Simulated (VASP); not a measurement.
Wanted: the native input for a VASP 6.6.1 run.

```yaml
Task: single point
Functional: r2SCAN
Dispersion: D3(BJ)
Potentials_or_basis: VASP PAW PBE potentials, release 64 (Au)
Cutoff: 520 eV
k_mesh: 8 × 8 × 8
Occupations: gaussian, width 0.05 eV
Spin: non-collinear spin, zero start, spin-orbit coupling
Starting_moments: "[[0.0, 0.0, 0.0]] μB"
Hubbard_terms: Au d U = 7.0 eV
Dipole_correction: no
Further_INCAR_settings: ALGO = Normal; EDIFF = 1e-06; NBANDS = 22
```

Crystal: Au.

```
CELL_PARAMETERS angstrom
0.00000 2.03500 2.03500
2.03500 0.00000 2.03500
2.03500 2.03500 0.00000
ATOMIC_POSITIONS crystal
Au 0.00000 0.00000 0.00000
```

One way to write it, as run:

POSCAR

```
Au
1.0
    0.0000000000      2.0350000000      2.0350000000
    2.0350000000      0.0000000000      2.0350000000
    2.0350000000      2.0350000000      0.0000000000
Au
1
Direct
    0.0000000000      0.0000000000      0.0000000000
```

INCAR.step1

```
  ALGO = Normal
  EDIFF = 1E-4
  ENCUT = 520
  GGA = PE
  GGA_COMPAT = F
  ISMEAR = 0
  LASPH = T
  LCHARG = F
  LDAU = T
  LDAUJ = 0
  LDAUL = 2
  LDAUTYPE = 2
  LDAUU = 7
  LMAXMIX = 4
  LREAL = F
  LSORBIT = T
  LWAVE = T
  MAGMOM = 0 0 0
  NBANDS = 22
  NELM = 150
  PREC = Accurate
  SIGMA = 0.05
```

INCAR.step2

```
  ALGO = Normal
  EDIFF = 1E-6
  ENCUT = 520
  GGA_COMPAT = F
  ISIF = 2
  ISMEAR = 0
  ISTART = 1
  IVDW = 12
  LASPH = T
  LCHARG = F
  LDAU = T
  LDAUJ = 0
  LDAUL = 2
  LDAUPRINT = 1
  LDAUTYPE = 2
  LDAUU = 7
  LMAXMIX = 4
  LMIXTAU = T
  LORBIT = 11
  LORBMOM = T
  LREAL = F
  LSORBIT = T
  LWAVE = F
  MAGMOM = 0 0 0
  METAGGA = R2SCAN
  NBANDS = 22
  NELM = 150
  PREC = Accurate
  SIGMA = 0.05
  VDW_A1 = 0.49484001
  VDW_A2 = 5.73083694
  VDW_S6 = 1.0
  VDW_S8 = 0.78981345
```

KPOINTS

```
k-points
0
Gamma
  8 8 8
```

Potentials or basis: VASP PAW PBE potentials, release 64 (Au).

Command:

```bash
$ cat potpaw_PBE.64/Au/POTCAR > POTCAR
$ cp INCAR.step1 INCAR
$ mpirun -np 1 vasp_ncl > vasp.out
$ cp INCAR.step2 INCAR
$ mpirun -np 1 vasp_ncl > vasp.out
```

It gave:

- Pressure: -0.3 GPa
- Net moment: 0.00 μB per cell
- Valence electrons inside the program's atomic spheres: Au 9.95
- Dispersion energy per atom: -0.319 eV

Caveat: the PAW data sets were made with another functional, which shifts forces and pressure a little; the U is typed as a test and isn't derived for this compound.

Run time: 110 s on 1 thread of Intel(R) Xeon(R) Platinum 8259CL CPU @ 2.50GHz (Skylake/Cascade Lake), on a shared host, peak memory 0.23 GiB.
